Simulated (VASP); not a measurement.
**MnNbB3: single point with PBE**

MnNbB3:

```
Mn Nb B
1.0
     3.05286    0.00000    0.00000
     0.00000    3.05286    0.00000
     0.00000    0.00000    4.97612
Mn Nb B
1 1 3
Direct
  0.00000 0.00000 0.97205
  0.50000 0.50000 0.65207
  0.50000 0.00000 0.26507
  0.00000 0.50000 0.26507
  0.00000 0.00000 0.45394
```

The cell was generated, and may not be a known phase.

```json
{
  "Program": "VASP 6.6.1",
  "Task": "single point",
  "Functional": "PBE",
  "Potentials or basis": "VASP PAW PBE potentials, release 64 (Mn_pv, Nb_sv, B)",
  "Cutoff": "500 eV",
  "k mesh": "5 × 5 × 4",
  "Occupations": "gaussian, width 0.2 eV",
  "Spin": "collinear spin, ferromagnetic start",
  "Starting moments": "[4.0, 0.0, 0.0, 0.0, 0.0] μB",
  "Dipole correction": "no",
  "Further INCAR settings": "ALGO = Normal; EDIFF = 1e-06; NBANDS = 30"
}
```

| Quantity | Value |
| --- | --- |
| Pressure | -0.2 GPa |
| Largest force | 0.039 eV/Å |
| Net moment | 0.21 μB per cell |
| Site moments | Mn +0.25; Nb -0.03; B -0.01, +0.00 (each value once) μB |
| Valence electrons inside the program's atomic spheres | Mn 12.01; Nb 10.79; B 1.83, 1.99 (each value once) |

Forces on the atoms (eV/Å):
```
Mn   0.000  0.000  0.005
Nb   0.000  0.000 -0.028
B    0.000  0.000 -0.008
B    0.000  0.000 -0.008
B    0.000  0.000  0.039
```

Stress tensor (GPa, compression positive):
```
-0.56  0.00  0.00
 0.00 -0.56  0.00
 0.00  0.00  0.63
```

Levels at points of the mesh, in eV from the Fermi level:
Spin up:
```csv
k point,band 14,band 15,band 16,band 17,band 18,band 19,band 20,band 21,band 22,band 23
"(0.00, 0.00, 0.00)",-2.02,-1.89,-0.44,-0.44,-0.27,1.78,1.78,2.02,2.75,2.92
"(0.00, 0.00, 0.50)",-2.46,-1.01,-1.01,-0.47,-0.24,1.23,2.69,3.65,3.65,3.65
```
Spin down:
```tsv
k point	band 13	band 14	band 15	band 16	band 17	band 18	band 19	band 20	band 21	band 22
(0.00, 0.00, 0.00)	-4.23	-1.95	-1.71	-0.29	-0.29	-0.01	1.76	1.76	2.14	2.77
(0.00, 0.00, 0.50)	-4.05	-2.39	-0.90	-0.90	-0.30	0.03	1.23	2.71	3.66	3.67
```

Run time: 98 s on 1 thread of Intel(R) Xeon(R) Processor (Emerald Rapids), with other jobs on the host, peak memory 0.19 GiB.

Caveat: the k points lie up to 0.41 Å⁻¹ apart.
